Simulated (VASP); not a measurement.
Input of a VASP 6.6.1 run:

INCAR

```
ALGO = Normal
EDIFF = 1E-6
ENCUT = 520
GGA = PE
ISIF = 2
ISMEAR = 0
LASPH = T
LCHARG = F
LREAL = F
LWAVE = F
NBANDS = 26
NELM = 80
PREC = Accurate
SIGMA = 0.1
```

File KPOINTS:

```
k-points
0
Gamma
  8 8 8
```

File POSCAR:

```
ScAlSbP3
1.0
    4.7398190567      0.0000000000      0.0000000000
    0.0000000000      4.7398190567      0.0000000000
    0.0000000000      0.0000000000      5.5136146566
Sc Al Sb P
1 1 1 3
Direct
    0.0000000000      0.0000000000      0.0000000000
    0.5000000000      0.5000000000      0.5000000000
    0.5000000000      0.5000000000      0.0000000000
    0.0000000000      0.5000000000      0.5000000000
    0.5000000000      0.0000000000      0.5000000000
    0.0000000000      0.0000000000      0.5000000000
```

Potentials or basis: VASP PAW PBE potentials, release 64 (Sc_sv, Al, Sb, P).

Run with:

```console
$ cat potpaw_PBE.64/Sc_sv/POTCAR potpaw_PBE.64/Al/POTCAR potpaw_PBE.64/Sb/POTCAR potpaw_PBE.64/P/POTCAR > POTCAR
$ mpirun -np 1 vasp_std > vasp.out
```

Question: Predict the pressure.

Answer: -0.1 GPa.

Question: Estimate the band gap on the k mesh.

Answer: Zero (bands 17 and 18 overlap by 1.02 eV).

Stress tensor (GPa, compression positive):
```
-0.12  0.00  0.00
 0.00 -0.12  0.00
 0.00  0.00  0.06
```

Caveat: spin-orbit coupling is left out, which moves the levels of the heavy elements.

Time and hardware: the PBE single point behind this (6 atoms in its input) took 6.4 min of wall time on one MPI rank of Intel Xeon 6975P-C. The host was shared with other jobs.
